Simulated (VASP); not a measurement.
# YAl7N8 (Cm) in VASP: a series of runs, part 2 of 2

VASP 6.6.1. Earlier steps stand in the parts before.

## Step 3: Single point, LDA

This run uses another cell than the first one, of 11.26 Å³/atom.

INCAR

```
SYSTEM = YAl7N8
  ALGO = Normal
  EDIFF = 1E-6
  ENCUT = 600
  GGA = CA
  GGA_COMPAT = .False.
  ISIF = 2
  ISMEAR = 0
  LASPH = .True.
  LCHARG = .True.
  LELF = .True.
  LREAL = .False.
  LVHAR = .True.
  LWAVE = .False.
  NBANDS = 50
  NELM = 120
  PREC = Accurate
  SIGMA = 0.1
```

KPOINTS

```
k-points
0
Gamma
  4 4 4
  0 0 0
```

POSCAR

```
YAl7N8
1.0
    3.1980000000      0.0000000000      5.0842500000
    3.1980000000      0.0000000000     -5.0842500000
   -3.1980000000      5.5390984826      0.0000000000
Y Al N
1 7 8
Direct
    0.1666666700      0.1666666700      0.3333333300
    0.1666666700      0.1666666700      0.8333333300
    0.6666666700      0.6666666700      0.3333333300
    0.6666666700      0.6666666700      0.8333333300
    0.0833333300      0.5833333300      0.1666666700
    0.5833333300      0.0833333300      0.1666666700
    0.0833333300      0.5833333300      0.6666666700
    0.5833333300      0.0833333300      0.6666666700
    0.3576666700      0.9756666700      0.3333333300
    0.8576666700      0.4756666700      0.3333333300
    0.3576666700      0.9756666700      0.8333333300
    0.8576666700      0.4756666700      0.8333333300
    0.2743333300      0.3923333300      0.1666666700
    0.2743333300      0.3923333300      0.6666666700
    0.7743333300      0.8923333300      0.1666666700
    0.7743333300      0.8923333300      0.6666666700
```

Potentials or basis: VASP PAW LDA potentials, release 64 (Y_sv, Al, N).

Command:

```sh
> cat potpaw_LDA.64/Y_sv/POTCAR potpaw_LDA.64/Al/POTCAR potpaw_LDA.64/N/POTCAR > POTCAR
> mpirun -np 1 vasp_std > vasp.out
```

OUTCAR:

```text
SYSTEM = YAl7N8
   EDIFF = 1E-6
   ENCUT = 600
   GGA = CA
   ISIF = 2
   ISMEAR = 0
   LASPH = .True.
   LREAL = .False.
   NELM = 120
   PREC = Accurate

 ion  position               nearest neighbor table
   1  0.167  0.167  0.333-  13 1.94  14 1.94  15 1.94   9 1.94   5 3.14   6 3.14   7 3.14   8 3.14
                             5 3.14   6 3.14   2 3.20   2 3.20   4 3.20   4 3.20   3 3.20   3 3.20
   2  0.167  0.167  0.833-  14 1.94  13 1.94  16 1.94  11 1.94   7 3.14   8 3.14   5 3.14   6 3.14
                             7 3.14   8 3.14   1 3.20   1 3.20   3 3.20   3 3.20   4 3.20   4 3.20
   3  0.667  0.667  0.333-  15 1.94  16 1.94  13 1.94  10 1.94   5 3.14   6 3.14   7 3.14   8 3.14
                             6 3.14   5 3.14   4 3.20   2 3.20   4 3.20   2 3.20   1 3.20   1 3.20
   4  0.667  0.667  0.833-  16 1.94  15 1.94  14 1.94  12 1.94   7 3.14   8 3.14   5 3.14   6 3.14
                             8 3.14   7 3.14   3 3.20   1 3.20   3 3.20   1 3.20   2 3.20   2 3.20
   5  0.083  0.583  0.167-  10 1.94  12 1.94   9 1.94  13 1.94   1 3.14   3 3.14   2 3.14   4 3.14
                             3 3.14   1 3.14   7 3.20   8 3.20   7 3.20   8 3.20   6 3.20   6 3.20
   6  0.583  0.083  0.167-   9 1.94  11 1.94  10 1.94  15 1.94   1 3.14   3 3.14   2 3.14   4 3.14
                             1 3.14   3 3.14   7 3.20   8 3.20   8 3.20   7 3.20   5 3.20   5 3.20
   7  0.083  0.583  0.667-  12 1.94  10 1.94  11 1.94  14 1.94   2 3.14   4 3.14   3 3.14   1 3.14
[... 1457 lines left out ...]

  FORCE on cell =-STRESS in cart. coord.  units (eV):
  Direction    XX          YY          ZZ          XY          YZ          ZX
  --------------------------------------------------------------------------------------
  -------------------------------------------------------------------------------------
  Total        1.3245110      1.3432016      2.0709342      0.0000000     -0.0101038      0.0000000
  in kB       11.7812594     11.9475088     18.4205434      0.0000000     -0.0898709      0.0000000
  external PRESSURE =      14.0497705 kB  Pullay stress =       0.0000000 kB

 VOLUME and BASIS-vectors are now :
 -----------------------------------------------------------------------------
  energy-cutoff  :      600.00
  volume of cell :      180.13
      direct lattice vectors                 reciprocal lattice vectors
     3.198000000  0.000000000  5.084250000     0.156347717  0.090267397  0.098342922
     3.198000000  0.000000000 -5.084250000     0.156347717  0.090267397 -0.098342922
    -3.198000000  5.539098483  0.000000000     0.000000000  0.180534793  0.000000000

 POSITION                                       TOTAL-FORCE (eV/Angst)
 -----------------------------------------------------------------------------------
      0.00000      1.84637      0.00000        -0.000000     -0.029223     -0.689440
     -1.59900      4.61592      0.00000         0.412057      0.252182     -0.280535
      3.19800      1.84637      0.00000        -0.000000     -0.487296     -0.530382
      1.59900      4.61592      0.00000        -0.412057      0.252182     -0.280535
      1.59900      0.92318     -2.54212         0.366160     -0.203826      0.361524
      1.59900      0.92318      2.54212        -0.366160     -0.203826      0.361524
[... 8 lines left out ...]
      4.79700      0.92318     -0.59994        -5.342407     -3.161906     -1.931995
      3.19800      3.69273     -0.59994        -0.000000      0.071404      0.151378
 -----------------------------------------------------------------------------------
    total drift:                               -0.000026     -0.000053      0.000744

  FREE ENERGIE OF THE ION-ELECTRON SYSTEM (eV)
  ---------------------------------------------------
  free  energy   TOTEN  =      -129.9903745737 eV

  energy  without entropy=     -129.9903745737  energy(sigma->0) =     -129.99037457
```

stdout:

```text
POSCAR found type information on POSCAR Y AlN
 POSCAR found :  3 types and      16 ions
 scaLAPACK will be used
 LDA part: xc-table for (Slater(with rela. corr.)+CA(PZ))
 , standard interpolation
 POSCAR, INCAR and KPOINTS ok, starting setup
 FFT: planning ... GRIDC
 FFT: planning ... GRID_SOFT
 FFT: planning ... GRID
 WAVECAR not read
 entering main loop
```

It took 8.8 min on 1 thread of Oxide Virtual Turin-like, shared host; peak memory 0.39 GiB.

Results:

* Free energy: -129.9904 eV
* Pressure: 1.4 GPa
* Largest force: 6.575 eV/Å
* Band gap on the k mesh: 3.08 eV (least direct gap 3.29 eV)

Forces in eV/Å, atoms in the order of the input:
```
Y    0.000 -0.029 -0.689
Al   0.412  0.252 -0.281
Al   0.000 -0.487 -0.530
Al  -0.412  0.252 -0.281
Al   0.366 -0.204  0.362
Al  -0.366 -0.204  0.362
Al   0.000  0.419  0.147
Al   0.000 -0.017  0.196
N    0.000  0.108  6.492
N    0.000  0.053  0.189
N    0.025 -0.069 -0.100
N   -0.025 -0.069 -0.100
N    5.342 -3.162 -1.932
N    0.000  6.246 -2.054
N   -5.342 -3.162 -1.932
N    0.000  0.071  0.151
```

Stress tensor (GPa, compression positive):
```
 1.18  0.00  0.00
 0.00  1.19 -0.01
 0.00 -0.01  1.84
```

Levels at points of the mesh, in eV from the valence-band top:
| k point | band 33 | band 34 | band 35 | band 36 | band 37 | band 38 | band 39 | band 40 |
| --- | --- | --- | --- | --- | --- | --- | --- | --- |
| (0.00, 0.00, 0.00) | -0.95 | -0.74 | -0.42 | -0.21 | 3.08 | 4.26 | 4.49 | 4.69 |
| (0.50, 0.00, 0.00) | -1.21 | -0.70 | -0.43 | -0.04 | 4.73 | 4.98 | 5.13 | 5.38 |
| (0.00, 0.50, 0.00) | -1.17 | -0.83 | -0.25 | 0.00 | 4.79 | 5.03 | 5.11 | 5.33 |
| (0.50, 0.50, 0.00) | -1.20 | -0.86 | -0.34 | -0.17 | 4.38 | 4.56 | 4.60 | 4.79 |
| (0.00, 0.00, 0.50) | -0.93 | -0.50 | -0.36 | -0.18 | 4.87 | 5.25 | 5.33 | 5.40 |
| (0.50, 0.50, 0.50) | -1.54 | -0.65 | -0.19 | -0.02 | 4.78 | 4.88 | 5.02 | 5.27 |

Caveat: forces of over 1 eV/Å act on the atoms, so gaps and moduli don't describe the material at rest.

## Step 4: Single point, LDA

INCAR

```
SYSTEM = YAl7N8
PREC     = Accurate       ! precision mode
ENCUT    = 600            ! plane-wave cutoff, eV
EDIFF    = 1E-6           ! SCF threshold, eV
ISMEAR   = 0              ! smearing method
SIGMA    = 0.02           ! smearing width, eV
LREAL    = .FALSE.        ! projectors in reciprocal space
LASPH    = .TRUE.         ! aspherical terms in the spheres
NELM     = 120            ! most SCF steps
ALGO     = Normal         ! electronic algorithm
ISIF     = 2              ! what is computed and relaxed
LWAVE    = .FALSE.        ! write WAVECAR
LCHARG   = .FALSE.        ! write CHGCAR
GGA      = CA             ! functional
NBANDS   = 50             ! bands
GGA_COMPAT= .FALSE.
```

KPOINTS

```
regular mesh
0
G
  6 6 6
  0 0 0
```

POSCAR

```
YAl7N8
1.0
    3.1661156608     -0.0223741118      5.0441594346
    3.1661156608      0.0223741118     -5.0441594346
   -3.1661156608      5.5204253957     -0.0243804847
Y Al N
1 7 8
Direct
    0.1708540149      0.1726849084      0.3435389233
    0.1716770866      0.1745993581      0.8359920027
    0.6610613011      0.6661238879      0.3271851890
    0.6613926446      0.6643149161      0.8359920027
    0.0839372585      0.5798305121      0.1592959345
    0.5794654223      0.0753586759      0.1592959345
    0.0785551789      0.5944651261      0.6730203049
    0.5919457882      0.0769404285      0.6688862167
    0.3819514110      0.9536720372      0.3356234482
    0.8597076382      0.4713275417      0.3310351799
    0.3580539931      0.9825623937      0.8306811104
    0.8481187167      0.4726271172      0.8306811104
    0.2810599089      0.4077316592      0.1483878677
    0.2783664616      0.4256000761      0.7039665377
    0.7406562084      0.8673279587      0.1483878677
    0.7811969667      0.8868334027      0.6680303694
```

Command:

```sh
> cat potpaw_LDA.64/Y_sv/POTCAR potpaw_LDA.64/Al/POTCAR potpaw_LDA.64/N/POTCAR > POTCAR
> mpirun -np 1 vasp_std > vasp.out
```

Wall time 19 min (1 thread of Oxide Virtual Turin-like, shared host); peak memory 0.66 GiB.

It converged, with:

* Free energy: -132.5160 eV
* Pressure: 0.4 GPa
* Largest force: 0.030 eV/Å
* Band gap on the k mesh: 3.36 eV (least direct gap 3.54 eV)

Forces on the atoms (eV/Å):
```
Y    0.000 -0.001  0.007
Al  -0.015 -0.014  0.011
Al   0.000  0.023  0.018
Al   0.015 -0.014  0.011
Al  -0.013  0.000 -0.018
Al   0.013  0.000 -0.018
Al   0.000 -0.009 -0.013
Al   0.000  0.008 -0.010
N    0.000  0.002 -0.021
N    0.000  0.000 -0.008
N    0.002  0.000  0.001
N   -0.002  0.000  0.001
N   -0.024  0.015  0.010
N    0.000 -0.024  0.006
N    0.024  0.015  0.010
N    0.000 -0.001  0.013
```

Levels at points of the mesh, in eV from the valence-band top:
```csv
k point,band 33,band 34,band 35,band 36,band 37,band 38,band 39,band 40
"(0.00, 0.00, 0.00)",-0.72,-0.67,-0.44,-0.18,3.36,4.34,4.35,4.44
"(0.50, 0.00, 0.00)",-1.08,-0.70,-0.39,-0.06,4.61,4.89,5.10,5.42
"(0.00, 0.50, 0.00)",-1.10,-0.67,-0.33,0.00,4.64,4.74,4.99,5.20
"(0.50, 0.50, 0.00)",-1.04,-0.86,-0.46,-0.16,4.28,4.40,4.43,4.69
"(0.00, 0.00, 0.50)",-0.74,-0.37,-0.27,-0.22,4.80,4.95,4.98,5.33
"(0.50, 0.50, 0.50)",-1.43,-0.47,-0.22,-0.18,4.58,4.58,4.82,5.39
```

A k mesh can miss the band edges.

## Step 5: The runs side by side

| cell | k mesh | smearing | gap on the mesh (eV) | pressure (GPa) | largest force (eV/Å) |
| --- | --- | --- | --- | --- | --- |
| a = 5.956, b = 5.956, c = 6.365 Å, angles 105.0, 105.7, 115.7°, 16 atoms, atomic positions A | 4 × 4 × 4 | gaussian 0.1 eV | 3.36 | 0.3 | 0.03 |
| a = 6.006, b = 6.006, c = 6.396 Å, angles 105.4, 105.4, 115.7°, 16 atoms, atomic positions B | 4 × 4 × 4 | gaussian 0.1 eV | 3.08 | 1.4 | 6.57 |
| a = 5.956, b = 5.956, c = 6.364 Å, angles 105.0, 105.7, 115.8°, 16 atoms, atomic positions C | 6 × 6 × 6 | gaussian 0.02 eV | 3.36 | 0.4 | 0.03 |

Alike in all rows: task single point; level LDA; potentials or basis VASP PAW LDA potentials, release 64 (Y_sv, Al, N); no spin polarisation; cutoff (eV) 600.

Caveats: forces of over 1 eV/Å act on the atoms, so gaps and moduli don't describe the material at rest (at least some runs).

Absolute energies hang on the potentials; compare differences alone.
